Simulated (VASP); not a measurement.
A run of VASP 6.6.1:

POSCAR

```
Te
1.0
    3.1813980860      0.0000000000      0.0000000000
    0.0000000000      3.1813980860      0.0000000000
    0.0000000000      0.0000000000      3.1813980860
Te
1
Direct
    0.0000000000      0.0000000000      0.0000000000
```

The input INCAR.step1:

```
PREC = Accurate
ENCUT = 550
ISMEAR = 1
SIGMA = 0.05
LREAL = False
LASPH = True
NELM = 120
NBANDS = 9
GGA = PE
ALGO = Normal
EDIFF = 1E-5
LWAVE = True
LCHARG = False
GGA_COMPAT = False
```

INCAR.step2

```
PREC = Accurate
ENCUT = 550
EDIFF = 1E-6
ISMEAR = 1
SIGMA = 0.05
LREAL = False
LASPH = True
NELM = 120
ALGO = Normal
ISIF = 2
LWAVE = False
LCHARG = True
METAGGA = R2SCAN
LMIXTAU = True
LELF = True
LVHAR = True
NBANDS = 9
ISTART = 1
GGA_COMPAT = False
```

File KPOINTS:

```
Automatic mesh
0
Gamma
  7 7 7
```

Potentials or basis: VASP PAW PBE potentials, release 64 (Te).

Command:

```bash
$ cat potpaw_PBE.64/Te/POTCAR > POTCAR
$ cp INCAR.step1 INCAR
$ mpirun -np 1 vasp_std > vasp.out
$ cp INCAR.step2 INCAR
$ mpirun -np 1 vasp_std > vasp.out
```

Hardware: 1 thread of Intel Xeon 8481C, on a shared host.

**Question.** Estimate the wall time of this run.

**Answer.** Run time: 18 s on 1 thread of Intel Xeon 8481C (shared host), peak memory 0.14 GiB. Counts: k points 20.
